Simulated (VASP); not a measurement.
# CaF2 in VASP: further runs

The runs below take CaF2 through single point, with PBE.

Everything below comes from runs of VASP 6.6.1. Logs are shortened: lines on timing, memory, paths and dates and some standing lists are left out, and cuts for length are marked.

## Step 1: The cell of the first run

Symmetry: Fm-3m, No. 225, cubic system. Conventional cell: a = 5.026 Å, b = 5.026 Å, c = 5.026 Å, α = 90.00°, β = 90.00°, γ = 90.00°. Ca (site symmetry m-3m) has 8 F at 2.18 Å within 2.9 Å. F (site symmetry -43m) has 4 Ca at 2.18 Å and 6 F at 2.51 Å within 2.9 Å.

## Step 2: Single point, PBE (strain -0.080 along x and y, -0.080 along z)

Contents of INCAR:

```
SYSTEM = CaF2
PREC = Accurate
ENCUT = 600
EDIFF = 1E-6
ISMEAR = 0
SIGMA = 0.05
LREAL = .False.
LASPH = .True.
NELM = 120
ALGO = Normal
ISIF = 2
LWAVE = .False.
LCHARG = .True.
GGA = PE
LELF = .True.
LVHAR = .True.
NBANDS = 19
GGA_COMPAT = .False.
```

Contents of KPOINTS:

```
Automatic mesh
0
Gamma
  8 8 8
  0 0 0
```

Contents of POSCAR:

```
CaF2
1.0
    0.0000000000      2.5127500000      2.5127500000
    2.5127500000      0.0000000000      2.5127500000
    2.5127500000      2.5127500000      0.0000000000
Ca F
1 2
Direct
    0.0000000000      0.0000000000      0.0000000000
    0.2500000000      0.2500000000      0.2500000000
    0.7500000000      0.7500000000      0.7500000000
```

Potentials or basis: VASP PAW PBE potentials, release 64 (Ca_sv, F).

On the command line:

```console
$ cat potpaw_PBE.64/Ca_sv/POTCAR potpaw_PBE.64/F/POTCAR > POTCAR
$ mpirun -np 1 vasp_std > vasp.out
```

OUTCAR:

```text
SYSTEM = CaF2
   PREC = Accurate
   ENCUT = 600
   EDIFF = 1E-6
   ISMEAR = 0
   LREAL = .False.
   LASPH = .True.
   NELM = 120
   ISIF = 2
   GGA = PE

 ion  position               nearest neighbor table
   1  0.000  0.000  0.000-   3 2.18   3 2.18   3 2.18   2 2.18   2 2.18   2 2.18   3 2.18   2 2.18

   2  0.250  0.250  0.250-   1 2.18   1 2.18   1 2.18   1 2.18
   3  0.750  0.750  0.750-   1 2.18   1 2.18   1 2.18   1 2.18

  LATTYP: Found a face centered cubic cell.
 ALAT       =     5.0255000000

  Lattice vectors:

 A1 = (   0.0000000000,   2.5127500000,   2.5127500000)
 A2 = (   2.5127500000,   0.0000000000,   2.5127500000)
 A3 = (   2.5127500000,   2.5127500000,   0.0000000000)

Analysis of symmetry for initial positions (statically):
=====================================================================
 Subroutine PRICEL returns:
 Original cell was already a primitive cell.

 Routine SETGRP: Setting up the symmetry group for a
 face centered cubic supercell.

 Subroutine GETGRP returns: Found 48 space group operations
 (whereof 48 operations were pure point group operations)
 out of a pool of 48 trial point group operations.

The static configuration has the point symmetry O_h .

Analysis of symmetry for dynamics (positions and initial velocities):
=====================================================================
 Subroutine PRICEL returns:
 Original cell was already a primitive cell.

 Routine SETGRP: Setting up the symmetry group for a
 face centered cubic supercell.

 Subroutine GETGRP returns: Found 48 space group operations
 (whereof 48 operations were pure point group operations)
 out of a pool of 48 trial point group operations.

The dynamic configuration has the point symmetry O_h .

 Subroutine INISYM returns: Found 48 space group operations
 (whereof 48 operations are pure point group operations),
 and found     1 'primitive' translations

----------------------------------------------------------------------------------------

                                     Primitive cell

  volume of cell :      31.7306

  direct lattice vectors                    reciprocal lattice vectors
     0.000000000  2.512750000  2.512750000    -0.198985176  0.198985176  0.198985176
     2.512750000  0.000000000  2.512750000     0.198985176 -0.198985176  0.198985176
     2.512750000  2.512750000  0.000000000     0.198985176  0.198985176 -0.198985176

  length of vectors
     3.553565129  3.553565129  3.553565129     0.344652434  0.344652434  0.344652434

  position of ions in fractional coordinates (direct lattice)
     0.000000000  0.000000000  0.000000000
     0.250000000  0.250000000  0.250000000
     0.750000000  0.750000000  0.750000000

  ion indices of the primitive-cell ions
   primitive index   ion index
                 1           1
                 2           2
                 3           3

----------------------------------------------------------------------------------------

 KPOINTS: Automatic mesh

Automatic generation of k-mesh.
 Grid dimensions read from file:
 generate k-points for:    8    8    8

 Generating k-lattice:

  Cartesian coordinates                     Fractional coordinates (reciprocal lattice)
    -0.024873147  0.024873147  0.024873147     0.125000000  0.000000000  0.000000000
     0.024873147 -0.024873147  0.024873147     0.000000000  0.125000000  0.000000000
     0.024873147  0.024873147 -0.024873147     0.000000000  0.000000000  0.125000000

  Length of vectors
     0.043081554  0.043081554  0.043081554

  Shift w.r.t. Gamma in fractional coordinates (k-lattice)
     0.000000000  0.000000000  0.000000000

 Subroutine IBZKPT returns following result:
 ===========================================

 Found     29 irreducible k-points:

 Following reciprocal coordinates:
            Coordinates               Weight
  0.000000  0.000000  0.000000      1.000000
  0.125000  0.000000  0.000000      8.000000
  0.250000  0.000000  0.000000      8.000000
  0.375000  0.000000  0.000000      8.000000
  0.500000  0.000000  0.000000      4.000000
  0.125000  0.125000  0.000000      6.000000
[... 16 lines left out ...]
  0.500000  0.250000  0.125000     48.000000
 -0.375000  0.250000  0.125000     24.000000
 [... further k-points ...]
   k-points           NKPTS =     29   k-points in BZ     NKDIM =     29   number of bands    NBANDS=     19
   number of dos      NEDOS =    301   number of ions     NIONS =      3
   total plane-waves  NPLWV =  21952
   dimension x,y,z NGX =    28 NGY =   28 NGZ =   28
   dimension x,y,z NGXF=    56 NGYF=   56 NGZF=   56
   ions per type =               1   2
   NGX,Y,Z   is equivalent  to a cutoff of  13.10, 13.10, 13.10 a.u.
   NGXF,Y,Z  is equivalent  to a cutoff of  26.20, 26.20, 26.20 a.u.
 SYSTEM =  CaF2
   PREC   = accura    normal or accurate (medium, high low for compatibility)
   ISTART =      0    job   : 0-new  1-cont  2-samecut
   ICHARG =      2    charge: 1-file 2-atom 10-const
   ISPIN  =      1    spin polarized calculation?
   LNONCOLLINEAR =      F non collinear calculations
   LSORBIT =      F    spin-orbit coupling
   LASPH  =      T    aspherical Exc in radial PAW
   ENCUT  =  600.0 eV  44.10 Ry    6.64 a.u.   7.10  7.10  7.10*2*pi/ulx,y,z
   NELM   =    120;   NELMIN=  2; NELMDL= -5     # of ELM steps
   EDIFF  = 0.1E-05   stopping-criterion for ELM
   LREAL  =      F    real-space projection
   EDIFFG = 0.1E-04   stopping-criterion for IOM
   NSW    =      0    number of steps for IOM
   IBRION =     -1    ionic relax: 0-MD 1-quasi-New 2-CG
   NFREE  =      0    steps in history (QN), initial steepest desc. (CG)
   ISIF   =      2    stress and relaxation
   ISYM   =      2    0-nonsym 1-usesym 2-fastsym
   POTIM  = 0.5000    time-step for ionic-motion
   TEBEG  =    0.0;   TEEND  =   0.0 temperature during run
   PSTRESS=    0.0 pullay stress
   NELECT =      24.0000    total number of electrons
   NUPDOWN=      -1.0000    fix difference up-down
   EMIN   =  10.00;   EMAX   =-10.00  energy-range for DOS
   EFERMI =   0.00;   METHOD = LEGACY
   ISMEAR =     0;   SIGMA  =   0.05  broadening in eV -4-tet -1-fermi 0-gaus
   EFERMI_NEDOS =   21; number of points for ismear=-14 and -15
   IALGO  =     38    algorithm
   IMIX   =      4    mixing-type and parameters
     AMIX     =   0.40;   BMIX     =  1.00
     AMIX_MAG =   1.60;   BMIX_MAG =  1.00
  volume/ion in A,a.u.               =      10.58        71.38
  Fermi-wavevector in a.u.,A,eV,Ry     =   1.491601  2.818717 30.271237  2.224873
  Thomas-Fermi vector in A             =   2.604235
   LORBIT       =      0    0 simple, 1 ext, 2 COOP (PROOUT), +10 PAW based schemes
   GGA     = PE    functional components
   LHFCALC =     F    Hartree Fock is set to
   AEXX    =    0.0000 exact exchange contribution
   IVDW    =     0    specifies the selected vdW correction
   LEPSILON=     F    determine dielectric tensor
   LRPA    =     F    only Hartree local field effects (RPA)
 non-spin polarized calculation
 Gauss-broadening in eV      SIGMA  =   0.05
  energy-cutoff  :      600.00
  volume of cell :       31.73
 maximum number of plane-waves:      1067
   NGX = 15   NGY = 15   NGZ = 15

 number of electron      23.9999983 magnetization

 Free energy of the ion-electron system (eV)
  ---------------------------------------------------
  ext. energy  EPLUGINS =         0.00000000
  ---------------------------------------------------
  free energy    TOTEN  =       -16.30446929 eV

  energy without entropy =      -16.30446929  energy(sigma->0) =      -16.30446929

 E-fermi :   0.8193     XC(G=0): -10.9416

 val. band max:        0.5975157543   @ k =   0.5000   0.5000   0.0000
 cond. band min:       9.3720133605   @ k =   0.5000   0.5000   0.0000
 fundamental gap:      8.7744976062
 Fermi energy:         0.8192857608

 k-point     1 :       0.0000    0.0000    0.0000
  band No.  band energies     occupation
      1     -34.3691      2.00000
      2     -19.9963      2.00000
      3     -18.8203      2.00000
      4     -15.2517      2.00000
      5     -15.2517      2.00000
      6     -15.2517      2.00000
[... 11 lines left out ...]
     18      13.9369      0.00000
     19      19.7311      0.00000

 k-point     2 :       0.1250    0.0000    0.0000
  band No.  band energies     occupation
      1     -34.3501      2.00000
      2     -20.0786      2.00000
      3     -18.8945      2.00000
      4     -15.2696      2.00000
      5     -15.2696      2.00000
      6     -15.1422      2.00000
[... 11 lines left out ...]
     18      13.8590      0.00000
     19      19.0878      0.00000

 k-point     3 :       0.2500    0.0000    0.0000
  band No.  band energies     occupation
      1     -34.3039      2.00000
      2     -20.2332      2.00000
      3     -19.1245      2.00000
      4     -15.3123      2.00000
      5     -15.3123      2.00000
      6     -14.8555      2.00000
[... 11 lines left out ...]
     18      13.6773      0.00000
     19      17.9438      0.00000

 k-point     4 :       0.3750    0.0000    0.0000
  band No.  band energies     occupation
      1     -34.2571      2.00000
      2     -20.3318      2.00000
      3     -19.4099      2.00000
      4     -15.3542      2.00000
      5     -15.3542      2.00000
      6     -14.5480      2.00000
[... 11 lines left out ...]
     18      13.5070      0.00000
     19      17.4124      0.00000

 k-point     5 :       0.5000    0.0000    0.0000
  band No.  band energies     occupation
      1     -34.2375      2.00000
      2     -20.3536      2.00000
      3     -19.5453      2.00000
      4     -15.3713      2.00000
      5     -15.3713      2.00000
      6     -14.4164      2.00000
[... 11 lines left out ...]
     18      13.4410      0.00000
     19      17.5303      0.00000
[... 334 lines left out ...]
      2     -20.6728      2.00000
      3     -19.3803      2.00000
      4     -15.5542      2.00000
      5     -15.5542      2.00000
      6     -14.0492      2.00000
[... 11 lines left out ...]
     18      16.7425      0.00000
     19      17.9337      0.00000

 k-point    22 :       0.3750    0.2500    0.1250
  band No.  band energies     occupation
      1     -34.2693      2.00000
      2     -20.3338      2.00000
      3     -19.2915      2.00000
      4     -15.3781      2.00000
      5     -15.2651      2.00000
      6     -14.6995      2.00000
[... 11 lines left out ...]
     18      13.8235      0.00000
     19      18.7010      0.00000

 k-point    23 :       0.5000    0.2500    0.1250
  band No.  band energies     occupation
      1     -34.2316      2.00000
      2     -20.3213      2.00000
      3     -19.6344      2.00000
      4     -15.4262      2.00000
      5     -15.1030      2.00000
      6     -14.6058      2.00000
[... 11 lines left out ...]
     18      14.5248      0.00000
     19      18.2962      0.00000

 k-point    24 :      -0.3750    0.2500    0.1250
  band No.  band energies     occupation
      1     -34.2158      2.00000
      2     -20.2427      2.00000
      3     -19.8527      2.00000
      4     -15.4471      2.00000
      5     -15.0175      2.00000
      6     -14.5773      2.00000
[... 11 lines left out ...]
     18      14.9368      0.00000
     19      18.1008      0.00000

 [... further k-points ...]
[... 5 lines left out ...]
  --------------------------------------------------------------------------------------
  -------------------------------------------------------------------------------------
  Total        8.1241617      8.1241617      8.1241617     -0.0000000      0.0000000      0.0000000
  in kB      410.2147779    410.2147779    410.2147779     -0.0000000      0.0000000      0.0000000
  external PRESSURE =     410.2147779 kB  Pullay stress =       0.0000000 kB

 VOLUME and BASIS-vectors are now :
 -----------------------------------------------------------------------------
  energy-cutoff  :      600.00
  volume of cell :       31.73
      direct lattice vectors                 reciprocal lattice vectors
     0.000000000  2.512750000  2.512750000    -0.198985176  0.198985176  0.198985176
     2.512750000  0.000000000  2.512750000     0.198985176 -0.198985176  0.198985176
     2.512750000  2.512750000  0.000000000     0.198985176  0.198985176 -0.198985176

 POSITION                                       TOTAL-FORCE (eV/Angst)
 -----------------------------------------------------------------------------------
      0.00000      0.00000      0.00000         0.000000      0.000000      0.000000
      1.25638      1.25638      1.25638        -0.000000     -0.000000     -0.000000
      3.76912      3.76912      3.76912         0.000000      0.000000      0.000000
 -----------------------------------------------------------------------------------
    total drift:                                0.000000      0.000000      0.000000

  FREE ENERGIE OF THE ION-ELECTRON SYSTEM (eV)
  ---------------------------------------------------
  free  energy   TOTEN  =       -16.3044692920 eV

  energy  without entropy=      -16.3044692920  energy(sigma->0) =      -16.30446929
```

It took 14 s on 1 thread of Intel Xeon 6455B, shared host; peak memory 0.17 GiB.

What came out:

```yaml
Free_energy: -16.3045 eV
Pressure: 41.0 GPa
Band_gap_on_the_k_mesh: 8.77 eV, direct
```

Caveat: the cell differs from its parent crystal (strain -0.080 along x and y, -0.080 along z).

[end of part 1 of 2]
